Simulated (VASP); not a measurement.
Wanted: the native input for a VASP 6.6.1 run.

* Task: single point
* Functional: PBE
* Dispersion: D3(BJ)
* Potentials or basis: VASP PAW PBE potentials, release 64 (Se, In_d)
* Cutoff: 520 eV
* k mesh: 9 × 9 × 1
* Occupations: gaussian, width 0.05 eV
* Spin: no spin polarisation
* Dipole correction: yes
* Further INCAR settings: ALGO = Normal; EDIFF = 1e-07; NBANDS = 48

The structure of InSe lies in POSCAR:

```
InSe
1.0
    4.0266104108      0.0000000000      0.0000000000
   -2.0133052054      3.4871469069      0.0000000000
    0.0000000000      0.0000000000     28.2707105452
Se In
4 4
Direct
    0.0000000000      0.0000000000      0.1591753413
    0.0000000000      0.0000000000      0.3496677332
    0.8888888889      0.2222222222      0.4738244994
    0.8888888889      0.2222222222      0.6643168913
    0.6666666667      0.3333333333      0.2049979888
    0.6666666667      0.3333333333      0.3038451603
    0.2222222222     -0.1111111111      0.5196471469
    0.2222222222     -0.1111111111      0.6184943184
```

This cell differs from its parent crystal: layers slid over each other.

The input as run:

INCAR

```
SYSTEM = InSe
PREC     = Accurate       ! precision mode
ENCUT    = 520            ! plane-wave cutoff, eV
EDIFF    = 1E-7           ! SCF threshold, eV
ISMEAR   = 0              ! smearing method
SIGMA    = 0.05           ! smearing width, eV
LREAL    = .False.        ! projectors in reciprocal space
LASPH    = .True.         ! aspherical terms in the spheres
NELM     = 100            ! most SCF steps
ALGO     = Normal         ! electronic algorithm
ISIF     = 2              ! what is computed and relaxed
LWAVE    = .False.        ! write WAVECAR
LCHARG   = .False.        ! write CHGCAR
LDIPOL   = .True.       
IDIPOL   = 3            
DIPOL    = 0.5 0.5 0.412
GGA      = PE             ! functional
IVDW     = 12             ! dispersion correction
NBANDS   = 48             ! bands
```

KPOINTS

```
Automatic mesh
0
Gamma
  9 9 1
  0 0 0
```

Potentials or basis: VASP PAW PBE potentials, release 64 (Se, In_d).

Run with:

```sh
$ cat potpaw_PBE.64/Se/POTCAR potpaw_PBE.64/In_d/POTCAR > POTCAR
$ mpirun -np 1 vasp_std > vasp.out
```

Results of the run:

```json
{"Largest force": "0.050 eV/Å", "Band gap on the k mesh": "1.17 eV (least direct gap 1.21 eV)", "Dispersion energy per atom": "-0.249 eV"}
```

Caveat: the cell differs from its parent crystal (layers slid over each other); spin-orbit coupling is left out, which moves the levels of the heavy elements.

Wall time 17 min on 1 thread of Oxide Virtual Turin-like Processor, with other jobs on the host, peak memory 0.81 GiB.
